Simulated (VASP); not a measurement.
A run of VASP 6.6.1 is set up as follows.

The input INCAR:

```
PREC = Accurate
ENCUT = 520
EDIFF = 1E-7
ISMEAR = 0
SIGMA = 0.15
LREAL = False
LASPH = True
NELM = 60
ALGO = Normal
ISIF = 2
LWAVE = False
LCHARG = False
GGA = PS
NBANDS = 12
```

File KPOINTS:

```
Automatic mesh
0
Gamma
  22 22 22
```

POSCAR

```
Cr
1.0
    0.0000000000      1.8584000000      1.8400000000
    1.8584000000      0.0000000000      1.8400000000
    1.8584000000      1.8584000000      0.0000000000
Cr
1
Direct
    0.0000000000      0.0000000000      0.0000000000
```

Potentials or basis: VASP PAW PBE potentials, release 64 (Cr_pv).

Launch:

```bash
$ cat potpaw_PBE.64/Cr_pv/POTCAR > POTCAR
$ mpirun -np 1 vasp_std > vasp.out
```

Task: What does it give for the band gap on the k mesh?

Result: Zero (bands 6 and 7 overlap by 2.62 eV).

Task: What does it give for the pressure?

Result: -22.0 GPa.

Stress tensor (GPa, compression positive):
```
-21.04   0.00   0.00
  0.00 -21.04   0.00
  0.00   0.00 -23.83
```

Caveat: the cell differs from its parent crystal (strain +0.0100 x Voigt [1, 1, 0, 0, 0, 0]); the cell stands under tension; the PAW data sets were made with another functional, which shifts forces and pressure a little; the run has no spin polarisation. Spin polarisation is off, so any magnetic state and its effect on volume and gap are missing.

Cost: the PBEsol single point behind this took 64 s on one MPI rank of AMD EPYC 9R45 (Zen 5). The host was shared with other jobs.
